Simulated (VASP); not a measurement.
# AlGaN2 (P1) in VASP: single point with LDA

Aim: the single point of AlGaN2 with LDA.

Program: VASP 6.6.1. These are calculated values, not measurements. Logs are shortened: lines on timing, memory, paths and dates and some standing lists are left out, and cuts for length are marked.

### Step 1. The cell of the first run

The typed cell holds 4 atoms: a = 3.119 Å, b = 3.119 Å, c = 5.052 Å, α = 90.00°, β = 90.00°, γ = 120.00°.

### Step 2. Single point, LDA (atom 3 moved 0.15 Å)

INCAR

```
SYSTEM = AlGaN2
ALGO = Normal ; EDIFF = 1E-6
ENCUT = 600 ; GGA = CA
GGA_COMPAT = .False. ; ISIF = 2
ISMEAR = 0 ; LASPH = .True.
LCHARG = .True. ; LELF = .True.
LREAL = .False. ; LVHAR = .True.
LWAVE = .False. ; NBANDS = 21
NELM = 120 ; PREC = Accurate
SIGMA = 0.05
```

KPOINTS

```
k-points
0
Gamma
  12 12 4
  0 0 0
```

POSCAR

```
AlGaN2
1.0
    3.1194019683      0.0000000000      0.0000000000
   -1.5597009841      2.7014813491      0.0000000000
    0.0000000000      0.0000000000      5.0520929712
Al Ga N
1 1 2
Direct
   -0.0132994362     -0.0054329990      1.0015045288
    0.6533672305      0.3279003344      0.4991930383
    0.7065649752      0.3496323303      0.1068749458
   -0.0132994362     -0.0054329990      0.6288274971
```

Potentials or basis: VASP PAW LDA potentials, release 64 (Al, Ga_d, N).

On the command line:

```sh
> cat potpaw_LDA.64/Al/POTCAR potpaw_LDA.64/Ga_d/POTCAR potpaw_LDA.64/N/POTCAR > POTCAR
> mpirun -np 1 vasp_std > vasp.out
```

OUTCAR:

```text
SYSTEM = AlGaN2
   EDIFF = 1E-6
   ENCUT = 600
   GGA = CA
   ISIF = 2
   ISMEAR = 0
   LASPH = .True.
   LREAL = .False.
   NELM = 120
   PREC = Accurate

 ion  position               nearest neighbor table
   1  0.987  0.995  0.002-   3 1.80   3 1.83   4 1.88   3 2.02   2 3.09   2 3.09   2 3.09   2 3.11
                             2 3.11   2 3.11
   2  0.653  0.328  0.499-   4 1.92   4 1.92   4 1.92   3 1.99   1 3.09   1 3.09   1 3.09   1 3.11
                             1 3.11   1 3.11
   3  0.707  0.350  0.107-   1 1.80   1 1.83   2 1.99   1 2.02
   4  0.987  0.995  0.629-   1 1.88   2 1.92   2 1.92   2 1.92

  LATTYP: Found a hexagonal cell.
 ALAT       =     3.1194019683
 C/A-ratio  =     1.6195710019

  Lattice vectors:

 A1 = (   3.1194019683,   0.0000000000,   0.0000000000)
 A2 = (  -1.5597009841,   2.7014813491,   0.0000000000)
 A3 = (   0.0000000000,   0.0000000000,   5.0520929712)

Analysis of symmetry for initial positions (statically):
=====================================================================
 Subroutine PRICEL returns:
 Original cell was already a primitive cell.

 Routine SETGRP: Setting up the symmetry group for a
 hexagonal supercell.

 Subroutine GETGRP returns: Found  1 space group operations
 (whereof  1 operations were pure point group operations)
 out of a pool of 24 trial point group operations.

The static configuration has the point symmetry C_1 .

Analysis of symmetry for dynamics (positions and initial velocities):
=====================================================================
 Subroutine PRICEL returns:
 Original cell was already a primitive cell.

 Routine SETGRP: Setting up the symmetry group for a
 hexagonal supercell.

 Subroutine GETGRP returns: Found  1 space group operations
 (whereof  1 operations were pure point group operations)
 out of a pool of 24 trial point group operations.

The dynamic configuration has the point symmetry C_1 .

 Subroutine INISYM returns: Found  1 space group operations
 (whereof  1 operations are pure point group operations),
 and found     1 'primitive' translations

----------------------------------------------------------------------------------------

                                     Primitive cell

  volume of cell :      42.5740

  direct lattice vectors                    reciprocal lattice vectors
     3.119401968  0.000000000  0.000000000     0.320574267  0.185083639  0.000000000
    -1.559700984  2.701481349  0.000000000     0.000000000  0.370167279  0.000000000
     0.000000000  0.000000000  5.052092971     0.000000000  0.000000000  0.197937767

  length of vectors
     3.119401968  3.119401968  5.052092971     0.370167279  0.370167279  0.197937767

  position of ions in fractional coordinates (direct lattice)
     0.986700564  0.994567001  0.001504529
     0.653367231  0.327900334  0.499193038
     0.706564975  0.349632330  0.106874946
     0.986700564  0.994567001  0.628827497

  ion indices of the primitive-cell ions
   primitive index   ion index
                 1           1
                 2           2
                 3           3
                 4           4

----------------------------------------------------------------------------------------

 KPOINTS: k-points

Automatic generation of k-mesh.
 Grid dimensions read from file:
 generate k-points for:   12   12    4

 Generating k-lattice:

  Cartesian coordinates                     Fractional coordinates (reciprocal lattice)
     0.026714522  0.015423637  0.000000000     0.083333333  0.000000000  0.000000000
     0.000000000  0.030847273  0.000000000     0.000000000  0.083333333  0.000000000
     0.000000000  0.000000000  0.049484442     0.000000000  0.000000000  0.250000000

  Length of vectors
     0.030847273  0.030847273  0.049484442

  Shift w.r.t. Gamma in fractional coordinates (k-lattice)
     0.000000000  0.000000000  0.000000000

 Subroutine IBZKPT returns following result:
 ===========================================

 Found    292 irreducible k-points:

 Following reciprocal coordinates:
            Coordinates               Weight
  0.000000  0.000000  0.000000      1.000000
  0.083333  0.000000  0.000000      2.000000
  0.000000  0.083333  0.000000      2.000000
 -0.083333  0.083333  0.000000      2.000000
  0.166667  0.000000  0.000000      2.000000
  0.000000  0.166667  0.000000      2.000000
[... 16 lines left out ...]
  0.166667  0.083333  0.000000      2.000000
 -0.083333  0.250000  0.000000      2.000000
 [... further k-points ...]
   k-points           NKPTS =    292   k-points in BZ     NKDIM =    292   number of bands    NBANDS=     21
   number of dos      NEDOS =    301   number of ions     NIONS =      4
   total plane-waves  NPLWV =  31360
   dimension x,y,z NGX =    28 NGY =   28 NGZ =   40
   dimension x,y,z NGXF=    56 NGYF=   56 NGZF=   80
   ions per type =               1   1   2
   NGX,Y,Z   is equivalent  to a cutoff of  14.92, 14.92, 13.16 a.u.
   NGXF,Y,Z  is equivalent  to a cutoff of  29.84, 29.84, 26.33 a.u.
 SYSTEM =  AlGaN2
   PREC   = accura    normal or accurate (medium, high low for compatibility)
   ISTART =      0    job   : 0-new  1-cont  2-samecut
   ICHARG =      2    charge: 1-file 2-atom 10-const
   ISPIN  =      1    spin polarized calculation?
   LNONCOLLINEAR =      F non collinear calculations
   LSORBIT =      F    spin-orbit coupling
   LASPH  =      T    aspherical Exc in radial PAW
   ENCUT  =  600.0 eV  44.10 Ry    6.64 a.u.   6.23  6.23 10.09*2*pi/ulx,y,z
   NELM   =    120;   NELMIN=  2; NELMDL= -5     # of ELM steps
   EDIFF  = 0.1E-05   stopping-criterion for ELM
   LREAL  =      F    real-space projection
   EDIFFG = 0.1E-04   stopping-criterion for IOM
   NSW    =      0    number of steps for IOM
   IBRION =     -1    ionic relax: 0-MD 1-quasi-New 2-CG
   NFREE  =      0    steps in history (QN), initial steepest desc. (CG)
   ISIF   =      2    stress and relaxation
   ISYM   =      2    0-nonsym 1-usesym 2-fastsym
   POTIM  = 0.5000    time-step for ionic-motion
   TEBEG  =    0.0;   TEEND  =   0.0 temperature during run
   PSTRESS=    0.0 pullay stress
   NELECT =      26.0000    total number of electrons
   NUPDOWN=      -1.0000    fix difference up-down
   EMIN   =  10.00;   EMAX   =-10.00  energy-range for DOS
   EFERMI =   0.00;   METHOD = LEGACY
   ISMEAR =     0;   SIGMA  =   0.05  broadening in eV -4-tet -1-fermi 0-gaus
   EFERMI_NEDOS =   21; number of points for ismear=-14 and -15
   IALGO  =     38    algorithm
   IMIX   =      4    mixing-type and parameters
     AMIX     =   0.40;   BMIX     =  1.00
     AMIX_MAG =   1.60;   BMIX_MAG =  1.00
  volume/ion in A,a.u.               =      10.64        71.83
  Fermi-wavevector in a.u.,A,eV,Ry     =   1.388943  2.624722 26.247848  1.929162
  Thomas-Fermi vector in A             =   2.513021
   LORBIT       =      0    0 simple, 1 ext, 2 COOP (PROOUT), +10 PAW based schemes
   GGA     = CA    functional components
   LHFCALC =     F    Hartree Fock is set to
   AEXX    =    0.0000 exact exchange contribution
   IVDW    =     0    specifies the selected vdW correction
   LEPSILON=     F    determine dielectric tensor
   LRPA    =     F    only Hartree local field effects (RPA)
 non-spin polarized calculation
 Gauss-broadening in eV      SIGMA  =   0.05
  energy-cutoff  :      600.00
  volume of cell :       42.57
 maximum number of plane-waves:      1448
 NGX is ok and might be reduce to    28
   NGX = 13   NGY = 13   NGZ = 21

 number of electron      26.0000005 magnetization

 Free energy of the ion-electron system (eV)
  ---------------------------------------------------
  ext. energy  EPLUGINS =         0.00000000
  ---------------------------------------------------
  free energy    TOTEN  =       -30.18037626 eV

  energy without entropy =      -30.18037626  energy(sigma->0) =      -30.18037626

 E-fermi :   5.9927     XC(G=0): -11.8342

 val. band max:        5.7843061386   @ k =   0.0000   0.0000   0.0000
 cond. band min:       8.8393646749   @ k =   0.0000   0.0000   0.0000
 fundamental gap:      3.0550585363
 Fermi energy:         5.9927336357

 k-point     1 :       0.0000    0.0000    0.0000
  band No.  band energies     occupation
      1      -9.9420      2.00000
      2      -8.5923      2.00000
      3      -7.5233      2.00000
      4      -7.5157      2.00000
      5      -7.2308      2.00000
      6      -7.2234      2.00000
[... 13 lines left out ...]
     20      17.8997      0.00000
     21      18.4340      0.00000

 k-point     2 :       0.0833    0.0000    0.0000
  band No.  band energies     occupation
      1      -9.8618      2.00000
      2      -8.5671      2.00000
      3      -7.5090      2.00000
      4      -7.5044      2.00000
      5      -7.2429      2.00000
      6      -7.2237      2.00000
[... 13 lines left out ...]
     20      17.9550      0.00000
     21      18.4832      0.00000

 k-point     3 :       0.0000    0.0833    0.0000
  band No.  band energies     occupation
      1      -9.8609      2.00000
      2      -8.5672      2.00000
      3      -7.5110      2.00000
      4      -7.5016      2.00000
      5      -7.2394      2.00000
      6      -7.2275      2.00000
[... 13 lines left out ...]
     20      17.9425      0.00000
     21      18.3542      0.00000

 k-point     4 :      -0.0833    0.0833    0.0000
  band No.  band energies     occupation
      1      -9.8607      2.00000
      2      -8.5673      2.00000
      3      -7.5112      2.00000
      4      -7.5013      2.00000
      5      -7.2386      2.00000
      6      -7.2283      2.00000
[... 13 lines left out ...]
     20      17.9234      0.00000
     21      18.3288      0.00000

 k-point     5 :       0.1667    0.0000    0.0000
  band No.  band energies     occupation
      1      -9.6397      2.00000
      2      -8.4992      2.00000
      3      -7.4708      2.00000
      4      -7.4607      2.00000
      5      -7.2681      2.00000
      6      -7.2227      2.00000
[... 13 lines left out ...]
     20      17.9276      0.00000
     21      18.4754      0.00000

 k-point     6 :       0.0000    0.1667    0.0000
  band No.  band energies     occupation
      1      -9.6359      2.00000
      2      -8.4993      2.00000
      3      -7.4679      2.00000
      4      -7.4593      2.00000
      5      -7.2654      2.00000
      6      -7.2278      2.00000
[... 13 lines left out ...]
     20      17.7627      0.00000
     21      18.5600      0.00000

 k-point     7 :      -0.1667    0.1667    0.0000
  band No.  band energies     occupation
      1      -9.6354      2.00000
      2      -8.4996      2.00000
      3      -7.4671      2.00000
      4      -7.4596      2.00000
      5      -7.2648      2.00000
      6      -7.2289      2.00000
[... 13 lines left out ...]
     20      17.8041      0.00000
     21      18.5088      0.00000
[... 291 lines left out ...]
      1      -9.7095      2.00000
      2      -8.5207      2.00000
      3      -7.4882      2.00000
      4      -7.4703      2.00000
      5      -7.2618      2.00000
      6      -7.2239      2.00000
[... 13 lines left out ...]
     20      17.7931      0.00000
     21      18.5295      0.00000

 k-point    21 :      -0.0833    0.1667    0.0000
  band No.  band energies     occupation
      1      -9.7065      2.00000
      2      -8.5211      2.00000
      3      -7.4909      2.00000
      4      -7.4644      2.00000
      5      -7.2544      2.00000
      6      -7.2326      2.00000
[... 13 lines left out ...]
     20      18.1972      0.00000
     21      18.2950      0.00000

 k-point    22 :      -0.1667    0.0833    0.0000
  band No.  band energies     occupation
      1      -9.7091      2.00000
      2      -8.5209      2.00000
      3      -7.4885      2.00000
      4      -7.4696      2.00000
      5      -7.2610      2.00000
      6      -7.2249      2.00000
[... 13 lines left out ...]
     20      17.7938      0.00000
     21      18.5139      0.00000

 k-point    23 :       0.1667    0.0833    0.0000
  band No.  band energies     occupation
      1      -9.4471      2.00000
      2      -8.4375      2.00000
      3      -7.4513      2.00000
      4      -7.4006      2.00000
      5      -7.2800      2.00000
      6      -7.2132      2.00000
[... 13 lines left out ...]
     20      17.8366      0.00000
     21      18.9258      0.00000

 k-point    24 :      -0.0833    0.2500    0.0000
  band No.  band energies     occupation
      1      -9.4398      2.00000
      2      -8.4376      2.00000
      3      -7.4510      2.00000
      4      -7.3888      2.00000
      5      -7.2727      2.00000
      6      -7.2283      2.00000
[... 13 lines left out ...]
     20      17.7084      0.00000
     21      18.8090      0.00000

 [... further k-points ...]

------------------------ aborting loop because EDIFF is reached ----------------------------------------

  FORCE on cell =-STRESS in cart. coord.  units (eV):
  Direction    XX          YY          ZZ          XY          YZ          ZX
  --------------------------------------------------------------------------------------
  -------------------------------------------------------------------------------------
  Total        0.3380035      1.4614451     -0.0887513     -1.4120431     -0.1230176     -0.5102659
  in kB       12.7199994     54.9981958     -3.3399563    -53.1390636     -4.6294916    -19.2027099
  external PRESSURE =      21.4594130 kB  Pullay stress =       0.0000000 kB

 VOLUME and BASIS-vectors are now :
 -----------------------------------------------------------------------------
  energy-cutoff  :      600.00
  volume of cell :       42.57
      direct lattice vectors                 reciprocal lattice vectors
     3.119401968  0.000000000  0.000000000     0.320574267  0.185083639  0.000000000
    -1.559700984  2.701481349  0.000000000     0.000000000  0.370167279  0.000000000
     0.000000000  0.000000000  5.052092971     0.000000000  0.000000000  0.197937767

 POSITION                                       TOTAL-FORCE (eV/Angst)
 -----------------------------------------------------------------------------------
      1.52669      2.68680      0.00760         1.603529      0.511574     -0.471726
      1.52669      0.88582      2.52197         0.162588      0.071703     -0.251802
      1.65874      0.94453      0.53994        -1.847825     -0.615081      0.968183
      1.52669      2.68680      3.17689         0.081708      0.031803     -0.244655
 -----------------------------------------------------------------------------------
    total drift:                                0.000175      0.000035      0.000353

  FREE ENERGIE OF THE ION-ELECTRON SYSTEM (eV)
  ---------------------------------------------------
  free  energy   TOTEN  =       -30.1803762614 eV

  energy  without entropy=      -30.1803762614  energy(sigma->0) =      -30.18037626
```

Run time: 4.5 min. Hardware: 1 thread of Oxide Virtual Turin-like, shared host; peak memory 0.37 GiB.

Results:

- Free energy: -30.1804 eV
- Pressure: 2.1 GPa
- Largest force: 2.175 eV/Å
- Band gap on the k mesh: 3.06 eV

Forces in eV/Å, atoms in the order of the input:
```
Al   1.604  0.512 -0.472
Ga   0.163  0.072 -0.252
N   -1.848 -0.615  0.968
N    0.082  0.032 -0.245
```

Caveat: the cell differs from its parent crystal (atom 3 moved 0.15 Å); the stress differs along the axes, from -0 to 5 GPa; forces of over 1 eV/Å act on the atoms, so gaps and moduli don't describe the material at rest.
